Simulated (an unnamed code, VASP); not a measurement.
**Ir: VASP beside the unnamed code**

The input INCAR:

```
ALGO = Fast ; EDIFF = 1E-6
ENCUT = 520 ; GGA = PS
ISIF = 2 ; ISMEAR = 0
LASPH = T ; LCHARG = F
LREAL = F ; LWAVE = F
NBANDS = 16 ; NELM = 80
PREC = Accurate ; SIGMA = 0.15
```

KPOINTS

```
k-points
0
Gamma
  18 18 12
```

POSCAR

```
Ir
1.0
    2.8614330104      0.0000000000      0.0000000000
   -1.4307165052      2.4780736782      0.0000000000
    0.0000000000      0.0000000000      4.1053068000
Ir
2
Direct
    0.6666666667      0.3333333333      0.7500000000
    0.3333333333      0.6666666667      0.2500000000
```

Input for the unnamed code:

```yaml
crystal:
  lattice:
    - [2.8614330104, 0.0, 0.0]
    - [-1.4307165052, 2.4780736782, 0.0]
    - [0.0, 0.0, 4.1053068]
  atoms:
    - { symbol: Ir, position: [0.6666666667, 0.3333333333, 0.75] }
    - { symbol: Ir, position: [0.3333333333, 0.6666666667, 0.25] }
basis:
  ecutwfc: 420
kpoints:
  mp_grid: { grid: [18, 18, 12] }
hamiltonian:
  xc: pbesol
scf:
  occupations: { method: gaussian, width: 0.15 }
output:
  forces: true
  stress: true
  eigenvalues: true
  write_density: true
  write_potential: true
  elf: true
  volumetric_format: npy
```

Change from the starting cell: strain +0.040 along x and y, -0.080 along z, atoms carried along.

Alike in both runs: task single point; functional PBEsol; k mesh 18 × 18 × 12; occupations gaussian, width 0.15 eV; no spin polarisation.

|  | VASP | unnamed code |
| --- | --- | --- |
| version | VASP 6.6.1 | unnamed code |
| potentials or method | VASP PAW PBE potentials, release 64 (Ir) | scalar-relativistic, plane waves, PAW |
| plane-wave cutoff (eV) | 520 | 420 |
| valence electrons in the cell | 18 | 34 |

The unnamed code gave:

- gap on the k mesh at the Fermi level (eV): none
- pressure (GPa): -4.5
- traceless stress, the component that is largest in VASP (GPa): 22.18

Problem. What did VASP give for the same quantities?

Solution. gap on the k mesh at the Fermi level (eV): none; pressure (GPa): -3.7; traceless stress, the component that is largest in VASP (GPa): 22.28.

VASP's potentials were made for PBE, not for PBEsol. A gap of «none» marks a metal or a gap that the smearing closes. VASP's potentials hold 18 valence electrons a cell and the unnamed code's 34, so a difference there can come from the potentials and not from the codes.

Spin-orbit coupling is off throughout.

Time and hardware:

- unnamed code: 9.7 s of wall time on 1 thread of an Arm Neoverse V1, started by `dft run input.yaml --threads 1 --pin off --max-ram 2560MiB --backend cpu --events-out ev --progress --plain --runs-dir out`.

Each run was timed once on a host shared with other jobs, which can slow it. A run may also have computed things that aren't shown. The unnamed code was a development build. These times show the scale of the cost.
